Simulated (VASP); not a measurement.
# B4Ir (I4_1/amd) in VASP: single point with PBE

Aim: the single point of B4Ir with PBE.

Everything below comes from runs of VASP 6.6.1. Logs are shortened: lines on timing, memory, paths and dates and some standing lists are left out, and cuts for length are marked.

### 1 The cell of the first run

It takes space group I4_1/amd (No. 141, tetragonal). The conventional cell has a = 6.080 Å, b = 6.080 Å, c = 5.588 Å, α = 90.00°, β = 90.00°, γ = 90.00°. B (site symmetry m) has 2 Ir at 1.89 to 2.14 Å and 2 B at 2.27 to 2.38 Å within 2.5 Å. Ir (site symmetry -4m2) has 8 B at 1.89 to 2.14 Å within 2.5 Å.

### 2 Single point, PBE

File INCAR:

```
SYSTEM = B4Ir
ALGO     = Normal         ! electronic algorithm
EDIFF    = 1E-6           ! SCF threshold, eV
ENCUT    = 500            ! plane-wave cutoff, eV
GGA      = PE             ! functional
GGA_COMPAT= .FALSE.      
ISIF     = 2              ! what is computed and relaxed
ISMEAR   = -1             ! smearing method
LASPH    = .TRUE.         ! aspherical terms in the spheres
LCHARG   = .FALSE.        ! write CHGCAR
LREAL    = .FALSE.        ! projectors in reciprocal space
LWAVE    = .FALSE.        ! write WAVECAR
NBANDS   = 32             ! bands
NELECT   = 43.0         
NELM     = 120            ! most SCF steps
PREC     = Accurate       ! precision mode
SIGMA    = 0.1            ! smearing width, eV
```

File KPOINTS:

```
k-points
0
G
  5 5 5
  0 0 0
```

File POSCAR:

```
B4Ir
1.0
   -3.0399620000      3.0399620000      2.7941840000
    3.0399620000     -3.0399620000      2.7941840000
    3.0399620000      3.0399620000     -2.7941840000
B Ir
8 2
Direct
    0.2351000000      0.9308000000      0.3043000000
    0.6808000000      0.8765000000      0.1957000000
    0.6265000000      0.9308000000      0.6957000000
    0.6808000000      0.4851000000      0.8043000000
    0.5149000000      0.3192000000      0.1957000000
    0.0692000000      0.7649000000      0.6957000000
    0.1235000000      0.3192000000      0.8043000000
    0.0692000000      0.3735000000      0.3043000000
    0.0000000000      0.0000000000      0.0000000000
    0.7500000000      0.2500000000      0.5000000000
```

Potentials or basis: VASP PAW PBE potentials, release 64 (B, Ir).

On the command line:

```console
cat potpaw_PBE.64/B/POTCAR potpaw_PBE.64/Ir/POTCAR > POTCAR
mpirun -np 1 vasp_std > vasp.out
```

OUTCAR:

```text
SYSTEM = B4Ir
   EDIFF = 1E-6
   ENCUT = 500
   GGA = PE
   ISIF = 2
   ISMEAR = -1
   LASPH = .TRUE.
   LREAL = .FALSE.
   NELECT = 43.0
   NELM = 120
   PREC = Accurate

 ion  position               nearest neighbor table
   1  0.235  0.931  0.304-   9 1.89  10 2.14
   2  0.681  0.877  0.196-  10 1.89   9 2.14
   3  0.627  0.931  0.696-   9 1.89  10 2.14
   4  0.681  0.485  0.804-  10 1.89   9 2.14
   5  0.515  0.319  0.196-  10 1.89   9 2.14
   6  0.069  0.765  0.696-   9 1.89  10 2.14
   7  0.123  0.319  0.804-  10 1.89   9 2.14
   8  0.069  0.373  0.304-   9 1.89  10 2.14
   9  0.000  0.000  0.000-   3 1.89   8 1.89   6 1.89   1 1.89   5 2.14   4 2.14   2 2.14   7 2.14
                            10 3.35  10 3.35  10 3.35  10 3.35
  10  0.750  0.250  0.500-   2 1.89   7 1.89   5 1.89   4 1.89   6 2.14   1 2.14   8 2.14   3 2.14
                             9 3.35   9 3.35   9 3.35   9 3.35

  LATTYP: Found a body centered tetragonal cell.
 ALAT       =     6.0799240000
 C/A-ratio  =     0.9191509631

  Lattice vectors:

 A1 = (  -3.0399620000,   3.0399620000,   2.7941840000)
 A2 = (   3.0399620000,  -3.0399620000,   2.7941840000)
 A3 = (   3.0399620000,   3.0399620000,  -2.7941840000)

Analysis of symmetry for initial positions (statically):
=====================================================================
 Subroutine PRICEL returns:
 Original cell was already a primitive cell.

 Routine SETGRP: Setting up the symmetry group for a
 body centered tetragonal supercell.

 Subroutine GETGRP returns: Found 16 space group operations
 (whereof  8 operations were pure point group operations)
 out of a pool of 16 trial point group operations.

The static configuration has the point symmetry D_2d.
 The point group associated with its full space group is D_4h.

Analysis of symmetry for dynamics (positions and initial velocities):
=====================================================================
 Subroutine PRICEL returns:
 Original cell was already a primitive cell.

 Routine SETGRP: Setting up the symmetry group for a
 body centered tetragonal supercell.

 Subroutine GETGRP returns: Found 16 space group operations
 (whereof  8 operations were pure point group operations)
 out of a pool of 16 trial point group operations.

The dynamic configuration has the point symmetry D_2d.
 The point group associated with its full space group is D_4h.

 Subroutine INISYM returns: Found 16 space group operations
 (whereof  8 operations are pure point group operations),
 and found     1 'primitive' translations

----------------------------------------------------------------------------------------

                                     Primitive cell

  volume of cell :     103.2883

  direct lattice vectors                    reciprocal lattice vectors
    -3.039962000  3.039962000  2.794184000     0.000000000  0.164475740  0.178943119
     3.039962000 -3.039962000  2.794184000     0.164475740  0.000000000  0.178943119
     3.039962000  3.039962000 -2.794184000     0.164475740  0.164475740  0.000000000

  length of vectors
     5.127397210  5.127397210  5.127397210     0.243049190  0.243049190  0.232603822

  position of ions in fractional coordinates (direct lattice)
     0.235100000  0.930800000  0.304300000
     0.680800000  0.876500000  0.195700000
     0.626500000  0.930800000  0.695700000
     0.680800000  0.485100000  0.804300000
     0.514900000  0.319200000  0.195700000
     0.069200000  0.764900000  0.695700000
     0.123500000  0.319200000  0.804300000
     0.069200000  0.373500000  0.304300000
     0.000000000  0.000000000  0.000000000
     0.750000000  0.250000000  0.500000000

  ion indices of the primitive-cell ions
   primitive index   ion index
                 1           1
                 2           2
                 3           3
                 4           4
                 5           5
                 6           6
                 7           7
                 8           8
                 9           9
                10          10

----------------------------------------------------------------------------------------

 KPOINTS: k-points

Automatic generation of k-mesh.
 Grid dimensions read from file:
 generate k-points for:    5    5    5

 Generating k-lattice:

  Cartesian coordinates                     Fractional coordinates (reciprocal lattice)
     0.000000000  0.032895148  0.035788624     0.200000000 -0.000000000  0.000000000
     0.032895148  0.000000000  0.035788624    -0.000000000  0.200000000  0.000000000
     0.032895148  0.032895148  0.000000000     0.000000000  0.000000000  0.200000000

  Length of vectors
     0.048609838  0.048609838  0.046520764

  Shift w.r.t. Gamma in fractional coordinates (k-lattice)
     0.000000000  0.000000000  0.000000000

 Subroutine IBZKPT returns following result:
 ===========================================

 Found     18 irreducible k-points:

 Following reciprocal coordinates:
            Coordinates               Weight
  0.000000  0.000000  0.000000      1.000000
  0.200000  0.000000 -0.000000      8.000000
  0.400000  0.000000 -0.000000      8.000000
  0.200000  0.200000 -0.000000      8.000000
  0.400000  0.200000 -0.000000     16.000000
 -0.400000  0.200000 -0.000000     16.000000
[... 10 lines left out ...]
 -0.400000  0.400000  0.400000      4.000000
 -0.400000 -0.400000  0.400000      2.000000
   k-points           NKPTS =     18   k-points in BZ     NKDIM =     18   number of bands    NBANDS=     32
   number of dos      NEDOS =    301   number of ions     NIONS =     10
   total plane-waves  NPLWV =  64000
   dimension x,y,z NGX =    40 NGY =   40 NGZ =   40
   dimension x,y,z NGXF=    80 NGYF=   80 NGZF=   80
   ions per type =               8   2
   NGX,Y,Z   is equivalent  to a cutoff of  12.97, 12.97, 12.97 a.u.
   NGXF,Y,Z  is equivalent  to a cutoff of  25.94, 25.94, 25.94 a.u.
 SYSTEM =  B4Ir
   PREC   = accura    normal or accurate (medium, high low for compatibility)
   ISTART =      0    job   : 0-new  1-cont  2-samecut
   ICHARG =      2    charge: 1-file 2-atom 10-const
   ISPIN  =      1    spin polarized calculation?
   LNONCOLLINEAR =      F non collinear calculations
   LSORBIT =      F    spin-orbit coupling
   LASPH  =      T    aspherical Exc in radial PAW
   ENCUT  =  500.0 eV  36.75 Ry    6.06 a.u.   9.35  9.35  9.35*2*pi/ulx,y,z
   NELM   =    120;   NELMIN=  2; NELMDL= -5     # of ELM steps
   EDIFF  = 0.1E-05   stopping-criterion for ELM
   LREAL  =      F    real-space projection
   EDIFFG = 0.1E-04   stopping-criterion for IOM
   NSW    =      0    number of steps for IOM
   IBRION =     -1    ionic relax: 0-MD 1-quasi-New 2-CG
   NFREE  =      0    steps in history (QN), initial steepest desc. (CG)
   ISIF   =      2    stress and relaxation
   ISYM   =      2    0-nonsym 1-usesym 2-fastsym
   POTIM  = 0.5000    time-step for ionic-motion
   TEBEG  =    0.0;   TEEND  =   0.0 temperature during run
   PSTRESS=    0.0 pullay stress
   NELECT =      43.0000    total number of electrons
   NUPDOWN=      -1.0000    fix difference up-down
   EMIN   =  10.00;   EMAX   =-10.00  energy-range for DOS
   EFERMI =   0.00;   METHOD = LEGACY
   ISMEAR =    -1;   SIGMA  =   0.10  broadening in eV -4-tet -1-fermi 0-gaus
   EFERMI_NEDOS =   21; number of points for ismear=-14 and -15
   IALGO  =     38    algorithm
   IMIX   =      4    mixing-type and parameters
     AMIX     =   0.40;   BMIX     =  1.00
     AMIX_MAG =   1.60;   BMIX_MAG =  1.00
  volume/ion in A,a.u.               =      10.33        69.70
  Fermi-wavevector in a.u.,A,eV,Ry     =   1.222402  2.310004 20.330716  1.494265
  Thomas-Fermi vector in A             =   2.357550
   LORBIT       =      0    0 simple, 1 ext, 2 COOP (PROOUT), +10 PAW based schemes
   GGA     = PE    functional components
   LHFCALC =     F    Hartree Fock is set to
   AEXX    =    0.0000 exact exchange contribution
   IVDW    =     0    specifies the selected vdW correction
   LEPSILON=     F    determine dielectric tensor
   LRPA    =     F    only Hartree local field effects (RPA)
 non-spin polarized calculation
  energy-cutoff  :      500.00
  volume of cell :      103.29
 maximum number of plane-waves:      2637
 NGX is ok and might be reduce to    40

 number of electron      42.9999997 magnetization

 Free energy of the ion-electron system (eV)
  ---------------------------------------------------
  ext. energy  EPLUGINS =         0.00000000
  ---------------------------------------------------
  free energy    TOTEN  =       -45.87354410 eV

  energy without entropy =      -45.66636222  energy(sigma->0) =      -45.76995316

 E-fermi :   6.7294     XC(G=0): -11.6953

 val. band max:        6.7243931784   @ k =  -0.4000   0.4000   0.4000
 cond. band min:       6.7353678801   @ k =  -0.2000  -0.4000   0.2000
 fundamental gap:      0.0109747017
 Fermi energy:         6.7293587263

 k-point     1 :       0.0000    0.0000    0.0000
  band No.  band energies     occupation
      1      -7.2276      2.00000
      2      -3.5695      2.00000
      3      -1.9249      2.00000
      4      -1.9249      2.00000
      5      -1.8271      2.00000
      6      -1.8012      2.00000
[... 24 lines left out ...]
     31      12.0393      0.00000
     32      12.1081      0.00000

 k-point     2 :       0.2000    0.0000   -0.0000
  band No.  band energies     occupation
      1      -6.9310      2.00000
      2      -3.6300      2.00000
      3      -2.6097      2.00000
      4      -2.1829      2.00000
      5      -1.9769      2.00000
      6      -1.8030      2.00000
[... 24 lines left out ...]
     31      11.4749      0.00000
     32      12.1605      0.00000
[... 523 lines left out ...]
     31      10.6170      0.00000
     32      10.7095      0.00000

 k-point    18 :      -0.4000   -0.4000    0.4000
  band No.  band energies     occupation
      1      -5.4276      2.00000
      2      -4.7530      2.00000
      3      -3.1906      2.00000
      4      -2.4455      2.00000
      5      -2.4455      2.00000
      6      -1.9823      2.00000
[... 24 lines left out ...]
     31      10.6096      0.00000
     32      10.6096      0.00000

------------------------ aborting loop because EDIFF is reached ----------------------------------------

  FORCE on cell =-STRESS in cart. coord.  units (eV):
  Direction    XX          YY          ZZ          XY          YZ          ZX
  --------------------------------------------------------------------------------------
  -------------------------------------------------------------------------------------
  Total       46.2483834     46.2483834      6.7356305      0.0000000     -0.0000000      0.0000000
  in kB      717.3908562    717.3908562    104.4810516      0.0000000     -0.0000000      0.0000000
  external PRESSURE =     513.0875880 kB  Pullay stress =       0.0000000 kB

 VOLUME and BASIS-vectors are now :
 -----------------------------------------------------------------------------
  energy-cutoff  :      500.00
  volume of cell :      103.29
      direct lattice vectors                 reciprocal lattice vectors
    -3.039962000  3.039962000  2.794184000     0.000000000  0.164475740  0.178943119
     3.039962000 -3.039962000  2.794184000     0.164475740  0.000000000  0.178943119
     3.039962000  3.039962000 -2.794184000     0.164475740  0.164475740  0.000000000

 POSITION                                       TOTAL-FORCE (eV/Angst)
 -----------------------------------------------------------------------------------
      3.03996     -1.18984      2.40747         0.000000      6.081046     -2.377467
      1.18984      0.00000      3.80456        -6.081046     -0.000000     -2.377467
      3.03996      1.18984      2.40747        -0.000000     -6.081046     -2.377467
      1.85012      3.03996      1.01038         6.081046     -0.000000     -2.377467
      0.00000      1.18984      1.78381        -0.000000     -6.081046      2.377467
      4.22980      0.00000      0.38672        -6.081046     -0.000000      2.377467
      3.03996      1.85012     -1.01038         0.000000      6.081046      2.377467
      1.85012      0.00000      0.38672         6.081046      0.000000      2.377467
      0.00000      0.00000      0.00000         0.000000     -0.000000     -0.000000
     -0.00000      3.03996      1.39709         0.000000     -0.000000     -0.000000
 -----------------------------------------------------------------------------------
    total drift:                                0.000000     -0.000000     -0.000000

  FREE ENERGIE OF THE ION-ELECTRON SYSTEM (eV)
  ---------------------------------------------------
  free  energy   TOTEN  =       -45.8735440968 eV

  energy  without entropy=      -45.6663622249  energy(sigma->0) =      -45.76995316
```

Run time: 71 s. Hardware: 1 thread of Intel Xeon 8481C, shared host; peak memory 0.26 GiB.

What came out:

| Property | Result |
| --- | --- |
| Free energy | -45.8735 eV |
| Largest force | 6.529 eV/Å |

Forces in eV/Å, atoms in the order of the input:
```
B    0.000  6.081 -2.377
B   -6.081  0.000 -2.377
B    0.000 -6.081 -2.377
B    6.081  0.000 -2.377
B    0.000 -6.081  2.377
B   -6.081  0.000  2.377
B    0.000  6.081  2.377
B    6.081  0.000  2.377
Ir   0.000  0.000  0.000
Ir   0.000  0.000  0.000
```

Caveat: the cell carries a net charge on a neutralising background, which shifts energy and pressure; the cell is charged against a uniform background, so pressure and absolute levels hang on convention; spin-orbit coupling is left out, which moves the levels of the heavy elements; an odd number of electrons without spin polarisation forces a metal; a magnetic or distorted state may lie lower.
